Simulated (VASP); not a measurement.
# TeO (C2/c) in VASP: further runs, part 2 of 2

VASP 6.6.1. Earlier steps stand in the parts before.

## 3. Relaxation of cell and atoms, PBE

File INCAR:

```
SYSTEM = TeO
ALGO = Normal
EDIFF = 1E-7
EDIFFG = -0.04
ENCUT = 600
GGA = PE
GGA_COMPAT = .FALSE.
IBRION = 2
ISIF = 3
ISMEAR = 0
LASPH = .TRUE.
LCHARG = .FALSE.
LREAL = .FALSE.
LWAVE = .FALSE.
NELM = 120
NELMIN = 4
NSW = 90
PREC = Accurate
SIGMA = 0.1
```

File KPOINTS:

```
k-points
0
G
  6 6 4
  0 0 0
```

File POSCAR:

```
TeO
1.0
    2.9454797902     -2.1524006939      0.0000000000
    2.9454797902      2.1524006939      0.0000000000
   -1.0691317489      0.0000000000      6.3615747663
Te O
2 2
Direct
    0.0000000000      0.5000000000      0.0000000000
    0.5000000000      0.0000000000      0.5000000000
    0.5816000000      0.4184000000      0.2500000000
    0.4184000000      0.5816000000      0.7500000000
```

Potentials or basis: VASP PAW PBE potentials, release 64 (Te, O).

The run is started by

```bash
$ cat potpaw_PBE.64/Te/POTCAR potpaw_PBE.64/O/POTCAR > POTCAR
$ mpirun -np 1 vasp_std > vasp.out
```

OUTCAR:

```text
SYSTEM = TeO
   EDIFF = 1E-7
   EDIFFG = -0.04
   ENCUT = 600
   GGA = PE
   IBRION = 2
   ISIF = 3
   ISMEAR = 0
   LASPH = .TRUE.
   LREAL = .FALSE.
   NELM = 120
   NELMIN = 4
   NSW = 90
   PREC = Accurate

 ion  position               nearest neighbor table
   1  0.000  0.500  0.000-   3 2.45   4 2.45   4 2.47   3 2.47
   2  0.500  0.000  0.500-   4 2.45   3 2.45   4 2.47   3 2.47
   3  0.582  0.418  0.250-   2 2.45   1 2.45   2 2.47   1 2.47
   4  0.418  0.582  0.750-   1 2.45   2 2.45   2 2.47   1 2.47

  LATTYP: Found a base centered monoclinic cell.
 ALAT       =     5.8909595804
 B/A-ratio  =     0.7307470590
 C/A-ratio  =     1.0950319242
 COS(beta)  =    -0.1657365915

  Lattice vectors:

 A1 = (   2.9454797902,  -2.1524006939,   0.0000000000)
 A2 = (   2.9454797902,   2.1524006939,   0.0000000000)
 A3 = (  -1.0691317489,   0.0000000000,   6.3615747663)

Analysis of symmetry for initial positions (statically):
=====================================================================
 Subroutine PRICEL returns:
 Original cell was already a primitive cell.

 Routine SETGRP: Setting up the symmetry group for a
 base centered monoclinic supercell.

 Subroutine GETGRP returns: Found  4 space group operations
 (whereof  2 operations were pure point group operations)
 out of a pool of  4 trial point group operations.

The static configuration has the point symmetry S_2 .
 The point group associated with its full space group is C_2h.

Analysis of symmetry for dynamics (positions and initial velocities):
=====================================================================
 Subroutine PRICEL returns:
 Original cell was already a primitive cell.

 Routine SETGRP: Setting up the symmetry group for a
 base centered monoclinic supercell.

 Subroutine GETGRP returns: Found  4 space group operations
 (whereof  2 operations were pure point group operations)
 out of a pool of  4 trial point group operations.

The dynamic configuration has the point symmetry S_2 .
 The point group associated with its full space group is C_2h.

 Subroutine INISYM returns: Found  4 space group operations
 (whereof  2 operations are pure point group operations),
 and found     1 'primitive' translations

[... 117 lines left out ...]
     AMIX     =   0.40;   BMIX     =  1.00
     AMIX_MAG =   1.60;   BMIX_MAG =  1.00
  volume/ion in A,a.u.               =      20.17       136.09
  Fermi-wavevector in a.u.,A,eV,Ry     =   1.092917  2.065314 16.251728  1.194468
  Thomas-Fermi vector in A             =   2.229192
   LORBIT       =      0    0 simple, 1 ext, 2 COOP (PROOUT), +10 PAW based schemes
   GGA     = PE    functional components
   LHFCALC =     F    Hartree Fock is set to
   AEXX    =    0.0000 exact exchange contribution
   IVDW    =     0    specifies the selected vdW correction
   LEPSILON=     F    determine dielectric tensor
   LRPA    =     F    only Hartree local field effects (RPA)
 conjugate gradient relaxation of ions
 non-spin polarized calculation
 Gauss-broadening in eV      SIGMA  =   0.10
  energy-cutoff  :      600.00
  volume of cell :       80.66
 maximum number of plane-waves:      2707
 NGX is ok and might be reduce to    30
   NGX = 15   NGY = 15   NGZ = 25

--------------------------------------- Ionic step        1  -------------------------------------------

 number of electron      24.0000001 magnetization

 Free energy of the ion-electron system (eV)
  ---------------------------------------------------
  ext. energy  EPLUGINS =         0.00000000
  ---------------------------------------------------
  free energy    TOTEN  =       -16.87216654 eV

  energy without entropy =      -16.86500034  energy(sigma->0) =      -16.86858344

 E-fermi :   5.6424     XC(G=0):  -9.7715

 val. band max:        5.6271250057   @ k =  -0.1667  -0.1667   0.2500
 cond. band min:       5.7180115164   @ k =  -0.3333   0.5000   0.2500
 fundamental gap:      0.0908865107
 Fermi energy:         5.6423900152

 k-point     1 :       0.0000    0.0000    0.0000
  band No.  band energies     occupation
      1     -13.0086      2.00000
      2     -12.3528      2.00000
      3      -6.1663      2.00000
      4      -4.7495      2.00000
      5       1.2617      2.00000
      6       1.6088      2.00000
[... 554 lines left out ...]
  FREE ENERGIE OF THE ION-ELECTRON SYSTEM (eV)
  ---------------------------------------------------
  free  energy   TOTEN  =       -17.3569503982 eV

  energy  without entropy=      -17.3541375490  energy(sigma->0) =      -17.35554397

[... ionic steps 4 to 11 ...]

--------------------------------------- Ionic step       12  -------------------------------------------

 number of electron      24.0000002 magnetization

------------------------ aborting loop because EDIFF is reached ----------------------------------------
[... 71 lines left out ...]
--------------------------------------- Ionic step       14  -------------------------------------------

 number of electron      24.0000002 magnetization

 Free energy of the ion-electron system (eV)
  ---------------------------------------------------
  ext. energy  EPLUGINS =         0.00000000
  ---------------------------------------------------
  free energy    TOTEN  =       -17.81285302 eV

  energy without entropy =      -17.80907492  energy(sigma->0) =      -17.81096397

 E-fermi :   7.3472     XC(G=0): -10.3124

 val. band max:        7.3309019262   @ k =  -0.1667   0.1667   0.2500
 cond. band min:       7.3753616348   @ k =   0.3333   0.0000   0.0000
 fundamental gap:      0.0444597085
 Fermi energy:         7.3471982315

 k-point     1 :       0.0000    0.0000    0.0000
  band No.  band energies     occupation
      1     -12.6651      2.00000
      2     -11.3989      2.00000
      3      -4.6091      2.00000
      4      -2.8090      2.00000
      5       1.0433      2.00000
      6       2.0115      2.00000
[... 478 lines left out ...]
  FREE ENERGIE OF THE ION-ELECTRON SYSTEM (eV)
  ---------------------------------------------------
  free  energy   TOTEN  =       -17.8128530171 eV

  energy  without entropy=      -17.8090749159  energy(sigma->0) =      -17.81096397

 reached required accuracy - stopping structural energy minimisation
```

OSZICAR:

```text
N       E                     dE             d eps       ncg     rms          rms(c)
DAV:   1     0.146543586625E+03    0.14654E+03   -0.12001E+04  1504   0.146E+03
DAV:   2    -0.955722768052E+01   -0.15610E+03   -0.15436E+03  2152   0.251E+02
DAV:   3    -0.200567900226E+02   -0.10500E+02   -0.10447E+02  1728   0.772E+01
[... 165 lines left out ...]
DAV:   4    -0.178128758185E+02    0.17914E-03   -0.32822E-04  1704   0.139E-01    0.854E-02
DAV:   5    -0.178128531457E+02    0.22673E-04   -0.96011E-05  1832   0.766E-02    0.991E-02
DAV:   6    -0.178128537847E+02   -0.63896E-06   -0.14076E-05  1584   0.320E-02    0.471E-02
DAV:   7    -0.178128529650E+02    0.81971E-06   -0.25814E-06  1720   0.137E-02    0.146E-02
DAV:   8    -0.178128530171E+02   -0.52097E-07   -0.65607E-07  1560   0.642E-03
  14 F= -.17812853E+02 E0= -.17810964E+02  d E =-.147936E-02
```

CONTCAR:

```text
TeO
   1.00000000000000
     3.0016879833237335   -2.1318724013386663    0.2662311975049866
     3.0016879833237335    2.1318724013386663    0.2662311975049866
    -0.5467107742219325    0.0000000000000000    5.5125767428578092
  Te              O
     2     2
Direct
     0.0000000000000000    0.5000000000000000    0.0000000000000000
     0.5000000000000000    0.0000000000000000    0.5000000000000000
     0.5030434729304920    0.4969565270695079    0.2500000000000000
     0.4969565270695079    0.5030434729304920    0.7500000000000000

  0.00000000E+00  0.00000000E+00  0.00000000E+00
  0.00000000E+00  0.00000000E+00  0.00000000E+00
  0.00000000E+00  0.00000000E+00  0.00000000E+00
  0.00000000E+00  0.00000000E+00  0.00000000E+00
```

Run time: 23 min. Hardware: 1 thread of Intel Xeon 8259CL, shared host; peak memory 0.28 GiB.

What came out:

```
Free energy                           : -17.8129 eV
Relaxed volume                        : 17.79 Å³/atom
Relaxed cell                          : a = 3.691 Å, b = 3.691 Å, c = 5.540 Å, α = 90.49°, β = 90.49°, γ = 70.55°
Space group after relaxing (to 0.1 Å) : Cccm (No. 66)
Energy gained by relaxing             : 235.2 meV/atom
Ionic steps                           : 14
Pressure after relaxing               : 0.0 GPa
Largest force after relaxing          : 0.020 eV/Å
Band gap on the k mesh                : zero (bands 12 and 13 overlap by 0.66 eV)
```

Forces on the atoms (eV/Å):
```
Te   0.000  0.000  0.000
Te   0.000  0.000  0.000
O    0.000  0.020  0.000
O    0.000 -0.020  0.000
```

Stress tensor (GPa, compression positive):
```
-0.13  0.00  0.29
 0.00 -0.04  0.00
 0.29  0.00  0.03
```

The path:
```tsv
step	energy change (eV)	largest force (eV/Å)	pressure (GPa)	volume (Å³)
1	0.0000	0.9908	-10.08	80.66
2	-0.4221	0.6749	7.83	66.68
3	-0.4848	0.7627	1.74	69.89
4	-0.6107	0.6528	1.59	70.19
5	-0.8482	0.3335	1.40	70.72
6	-0.8569	0.1683	1.50	70.75
7	-0.8625	0.2243	1.45	70.76
8	-0.8872	0.2169	-2.78	73.67
9	-0.8904	0.2245	-1.79	72.92
10	-0.9222	0.1841	-1.20	72.33
11	-0.9359	0.1330	-0.51	71.61
12	-0.9392	0.0720	0.47	70.87
13	-0.9392	0.0739	0.46	70.89
14	-0.9407	0.0204	-0.05	71.17
```

Final structure:
```
Te O
1.0
     3.00169   -2.13187    0.26623
     3.00169    2.13187    0.26623
    -0.54671    0.00000    5.51258
Te O
2 2
Direct
  0.00000 0.50000 0.00000
  0.50000 0.00000 0.50000
  0.50304 0.49696 0.25000
  0.49696 0.50304 0.75000
```

Caveat: spin-orbit coupling is left out, which moves the levels of the heavy elements.

The gap in the log of VASP goes by the Fermi energy; the results here count the filled bands.